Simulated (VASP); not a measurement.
Here is a VASP 6.6.1 calculation.

Contents of INCAR:

```
PREC = Accurate
ENCUT = 520
EDIFF = 1E-6
ISMEAR = 0
SIGMA = 0.01
LREAL = F
LASPH = T
NELM = 100
ALGO = Fast
ISIF = 2
LWAVE = F
LCHARG = F
GGA = PE
NBANDS = 20
```

KPOINTS

```
regular mesh
0
Gamma
  1 1 1
```

File POSCAR:

```
RaH2S2
1.0
   11.8900000000      0.0000000000      0.0000000000
    0.0000000000      9.7800000000      0.0000000000
    0.0000000000      0.0000000000     13.8200000000
Ra S H
1 2 2
Direct
    0.3784693000      0.4997505100      0.4999117200
    0.5173456700      0.5393793500      0.6742076700
    0.5173456700      0.4601227000      0.3256150500
    0.6212329700      0.5215337400      0.6342221400
    0.6212329700      0.4779683000      0.3656013000
```

Potentials or basis: VASP PAW PBE potentials, release 64 (Ra_sv, S, H).

Command:

```sh
$ cat potpaw_PBE.64/Ra_sv/POTCAR potpaw_PBE.64/S/POTCAR potpaw_PBE.64/H/POTCAR > POTCAR
$ mpirun -np 1 vasp_gam > vasp.out
```

(1) Estimate the largest force.

(2) Estimate the gap between the frontier levels.

Answers

(1) 0.341 eV/Å.

(2) 2.51 eV.

Caveat: spin-orbit coupling is left out, which moves the levels of the heavy elements.

Run time: the PBE single point behind this (5 atoms in its input) needed 4.2 min of wall time on one MPI rank of Intel Xeon Platinum 8488C (Sapphire Rapids). The host was shared, so the time is rough.
